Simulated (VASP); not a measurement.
# MoSe2 in VASP: further runs

The runs below take MoSe2 through single point, with PBE+D3(BJ).

Everything below comes from runs of VASP 6.6.1. Logs are shortened: lines on timing, memory, paths and dates and some standing lists are left out, and cuts for length are marked.

**1. The cell of the first run**

The cell holds a slab with vacuum, 3 atoms: a = 3.234 Å, b = 3.234 Å, c = 32.000 Å, α = 90.00°, β = 90.00°, γ = 120.00°.

**2. Single point, PBE+D3(BJ)**

Input file INCAR:

```
SYSTEM = MoSe2
  PREC = Accurate
  ENCUT = 400
  EDIFF = 1E-6
  ISMEAR = 0
  SIGMA = 0.1
  LREAL = .False.
  LASPH = .True.
  NELM = 120
  ALGO = Normal
  ISIF = 2
  LWAVE = .False.
  LCHARG = .True.
  LDIPOL = .True.
  IDIPOL = 3
  DIPOL = 0.5 0.5 0.500
  GGA = PE
  IVDW = 12
  LELF = .True.
  LVHAR = .True.
  LVACPOTAV = .True.
  NBANDS = 20
  GGA_COMPAT = .False.
  NELMDL = -8
```

Input file KPOINTS:

```
regular mesh
0
Gamma
  15 15 1
  0 0 0
```

Input file POSCAR:

```
MoSe2
1.0
    3.2340000000      0.0000000000      0.0000000000
   -1.6170000000      2.8007261559      0.0000000000
    0.0000000000      0.0000000000     32.0000000000
Mo Se
1 2
Direct
    0.0000000000      0.0000000000      0.5000000000
    0.3333333333      0.6666666667      0.5519062500
    0.6666666667      0.3333333333      0.4480937500
```

Potentials or basis: VASP PAW PBE potentials, release 64 (Mo_sv, Se).

Command:

```console
cat potpaw_PBE.64/Mo_sv/POTCAR potpaw_PBE.64/Se/POTCAR > POTCAR
mpirun -np 1 vasp_std > vasp.out
```

OUTCAR:

```text
SYSTEM = MoSe2
   PREC = Accurate
   ENCUT = 400
   EDIFF = 1E-6
   ISMEAR = 0
   LREAL = .False.
   LASPH = .True.
   NELM = 120
   ISIF = 2
   GGA = PE
   IVDW = 12
   NELMDL = -8
 IVDW          = 12

 ion  position               nearest neighbor table
   1  0.000  0.000  0.500-   2 2.50   3 2.50   3 2.50   2 2.50   3 2.50   2 2.50
   2  0.333  0.667  0.552-   1 2.50   1 2.50   1 2.50
   3  0.667  0.333  0.448-   1 2.50   1 2.50   1 2.50

  LATTYP: Found a hexagonal cell.
 ALAT       =     3.2340000000
 C/A-ratio  =     9.8948670377

  Lattice vectors:

 A1 = (   3.2340000000,   0.0000000000,   0.0000000000)
 A2 = (  -1.6170000000,   2.8007261559,   0.0000000000)
 A3 = (   0.0000000000,   0.0000000000,  32.0000000000)

Analysis of symmetry for initial positions (statically):
=====================================================================
 Subroutine PRICEL returns:
 Original cell was already a primitive cell.

 Routine SETGRP: Setting up the symmetry group for a
 hexagonal supercell.

 Subroutine GETGRP returns: Found 12 space group operations
 (whereof 12 operations were pure point group operations)
 out of a pool of 24 trial point group operations.

The static configuration has the point symmetry D_3d.

Analysis of symmetry for dynamics (positions and initial velocities):
=====================================================================
 Subroutine PRICEL returns:
 Original cell was already a primitive cell.

 Routine SETGRP: Setting up the symmetry group for a
 hexagonal supercell.

 Subroutine GETGRP returns: Found 12 space group operations
 (whereof 12 operations were pure point group operations)
 out of a pool of 24 trial point group operations.

The dynamic configuration has the point symmetry D_3d.

 Subroutine INISYM returns: Found 12 space group operations
 (whereof 12 operations are pure point group operations),
 and found     1 'primitive' translations

----------------------------------------------------------------------------------------

                                     Primitive cell

  volume of cell :     289.8415

  direct lattice vectors                    reciprocal lattice vectors
     3.234000000  0.000000000  0.000000000     0.309214595  0.178525130  0.000000000
    -1.617000000  2.800726156  0.000000000     0.000000000  0.357050259  0.000000000
     0.000000000  0.000000000 32.000000000     0.000000000  0.000000000  0.031250000

  length of vectors
     3.234000000  3.234000000 32.000000000     0.357050259  0.357050259  0.031250000

[... 82 lines left out ...]
   EDIFF  = 0.1E-05   stopping-criterion for ELM
   LREAL  =      F    real-space projection
[... 7 lines left out ...]
   TEBEG  =    0.0;   TEEND  =   0.0 temperature during run
   PSTRESS=    0.0 pullay stress
   NELECT =      26.0000    total number of electrons
   NUPDOWN=      -1.0000    fix difference up-down
   EMIN   =  10.00;   EMAX   =-10.00  energy-range for DOS
   EFERMI =   0.00;   METHOD = LEGACY
   ISMEAR =     0;   SIGMA  =   0.10  broadening in eV -4-tet -1-fermi 0-gaus
   EFERMI_NEDOS =   21; number of points for ismear=-14 and -15
   IALGO  =     38    algorithm
   IMIX   =      4    mixing-type and parameters
     AMIX     =   0.40;   BMIX     =  1.00
     AMIX_MAG =   1.60;   BMIX_MAG =  1.00
  volume/ion in A,a.u.               =      96.61       651.98
  Fermi-wavevector in a.u.,A,eV,Ry     =   0.732845  1.384877  7.307178  0.537062
  Thomas-Fermi vector in A             =   1.825409
   LORBIT       =      0    0 simple, 1 ext, 2 COOP (PROOUT), +10 PAW based schemes
   GGA     = PE    functional components
   LHFCALC =     F    Hartree Fock is set to
   AEXX    =    0.0000 exact exchange contribution
   IVDW    =    12    specifies the selected vdW correction
   LEPSILON=     F    determine dielectric tensor
   LRPA    =     F    only Hartree local field effects (RPA)
 non-spin polarized calculation
 Gauss-broadening in eV      SIGMA  =   0.10
  energy-cutoff  :      400.00
  volume of cell :      289.84
 maximum number of plane-waves:      5293
 NGX is ok and might be reduce to    24
   NGX = 11   NGY = 11   NGZ =105

 dipolmoment           0.000000      0.000000      0.000000 electrons x Angstroem

 number of electron      26.0000003 magnetization

 dipolmoment           0.000000      0.000000     -0.000000 electrons x Angstroem

 Free energy of the ion-electron system (eV)
  ---------------------------------------------------
  ext. energy  EPLUGINS =         0.00000000
  ---------------------------------------------------
  free energy    TOTEN  =       -19.15635751 eV

  energy without entropy =      -19.14910310  energy(sigma->0) =      -19.15273031

 E-fermi :  -2.0818     XC(G=0):  -2.5578

 val. band max:       -2.1018212750   @ k =   0.2000   0.2000   0.0000
 cond. band min:      -2.0797777089   @ k =   0.2667   0.2667   0.0000
 fundamental gap:      0.0220435661
 Fermi energy:        -2.0818183421

 k-point     1 :       0.0000    0.0000    0.0000
  band No.  band energies     occupation
      1     -63.7449      2.00000
      2     -37.8857      2.00000
      3     -37.7577      2.00000
      4     -37.7577      2.00000
      5     -17.4578      2.00000
      6     -16.4602      2.00000
[... 541 lines left out ...]
     19       4.1811      0.00000
     20       5.8338      0.00000

 [... further k-points ...]

------------------------ aborting loop because EDIFF is reached ----------------------------------------

 vacuum level on the upper side and lower side of the slab       (xc-potential included)        -0.159        -0.159

 Edisp (eV)   -1.07897

 E8    (eV) :    -0.4964

  FORCE on cell =-STRESS in cart. coord.  units (eV):
  Direction    XX          YY          ZZ          XY          YZ          ZX
  --------------------------------------------------------------------------------------
  -------------------------------------------------------------------------------------
  Total       1.76830     1.76830     3.87378    -0.00000    -0.00000    -0.00000
  in kB       9.77477     9.77477    21.41335    -0.00000    -0.00000    -0.00000
  external pressure =       13.65 kB  Pullay stress =        0.00 kB

 VOLUME and BASIS-vectors are now :
 -----------------------------------------------------------------------------
  energy-cutoff  :      400.00
  volume of cell :      289.84
      direct lattice vectors                 reciprocal lattice vectors
     3.234000000  0.000000000  0.000000000     0.309214595  0.178525130  0.000000000
    -1.617000000  2.800726156  0.000000000     0.000000000  0.357050259  0.000000000
     0.000000000  0.000000000 32.000000000     0.000000000  0.000000000  0.031250000

 POSITION                                       TOTAL-FORCE (eV/Angst)
 -----------------------------------------------------------------------------------
      0.00000      0.00000     16.00000         0.000000      0.000000      0.000000
     -0.00000      1.86715     17.66100        -0.000000      0.000000      1.203419
      1.61700      0.93358     14.33900         0.000000     -0.000000     -1.203419
 -----------------------------------------------------------------------------------
    total drift:                                0.000000      0.000000     -0.000000

  FREE ENERGIE OF THE ION-ELECTRON SYSTEM (eV)
  ---------------------------------------------------
  free  energy   TOTEN  =       -20.2353262525 eV

  energy  without entropy=      -20.2280718459  energy(sigma->0) =      -20.23169905

 vacuum level on the upper side and lower side of the slab         2.387         2.387
```

It took 3.3 min on 1 thread of Intel Xeon (Emerald Rapids), shared host; peak memory 0.38 GiB.

Results:

```yaml
Free_energy: -20.2353 eV
Largest_force: 1.203 eV/Å
Band_gap_on_the_k_mesh: zero (bands 13 and 14 overlap by 0.32 eV)
Dispersion_energy_per_atom: -0.360 eV
Work_function_of_the_upper_face: 4.47 eV
Work_function_of_the_lower_face: 4.47 eV
```

Forces in eV/Å, atoms in the order of the input:
```
Mo   0.000  0.000  0.000
Se   0.000  0.000  1.203
Se   0.000  0.000 -1.203
```

Levels at points of the mesh, in eV from the Fermi level:
```csv
k point,band 9,band 10,band 11,band 12,band 13,band 14,band 15,band 16,band 17,band 18
"(0.00, 0.00, 0.00)",-3.49,-3.14,-1.31,-0.96,-0.96,0.47,0.47,3.54,3.54,3.86
```

**3. Single point, PBE+D3(BJ)**

Input file INCAR:

```
SYSTEM = MoSe2
ALGO = Normal ; DIPOL = 0.5 0.5 0.500
EDIFF = 1E-6 ; ENCUT = 400
GGA = PE ; GGA_COMPAT = .FALSE.
IDIPOL = 3 ; ISIF = 2
ISMEAR = -1 ; IVDW = 12
LASPH = .TRUE. ; LCHARG = .TRUE.
LDIPOL = .TRUE. ; LELF = .TRUE.
LREAL = .FALSE. ; LVACPOTAV = .TRUE.
LVHAR = .TRUE. ; LWAVE = .FALSE.
NBANDS = 20 ; NELM = 120
NELMDL = -8 ; PREC = Accurate
SIGMA = 0.1
```

Input file KPOINTS:

```
k-points
0
G
  15 15 1
  0 0 0
```

POSCAR is that of step 2.

Potentials or basis: VASP PAW PBE potentials, release 64 (Mo_sv, Se).

Command:

```console
cat potpaw_PBE.64/Mo_sv/POTCAR potpaw_PBE.64/Se/POTCAR > POTCAR
mpirun -np 1 vasp_std > vasp.out
```

Run time: 2.9 min. Hardware: 1 thread of Intel Xeon (Emerald Rapids), shared host; peak memory 0.38 GiB.

The run converged. Its results:

```
Free energy                     : -20.2536 eV
Largest force                   : 1.195 eV/Å
Band gap on the k mesh          : zero (bands 13 and 14 overlap by 0.32 eV)
Dispersion energy per atom      : -0.360 eV
Work function of the upper face : 4.52 eV
Work function of the lower face : 4.52 eV
```

Forces on the atoms (eV/Å):
```
Mo   0.000  0.000  0.000
Se   0.000  0.000  1.195
Se   0.000  0.000 -1.195
```

Levels at points of the mesh, in eV from the Fermi level:
```
           k point  band 10  band 11  band 12  band 13  band 14  band 15  band 16  band 17
(0.00, 0.00, 0.00)    -3.09    -1.27    -0.92    -0.92     0.51     0.51     3.58     3.58
```

The gap in the log of VASP goes by the Fermi energy; the results here count the filled bands.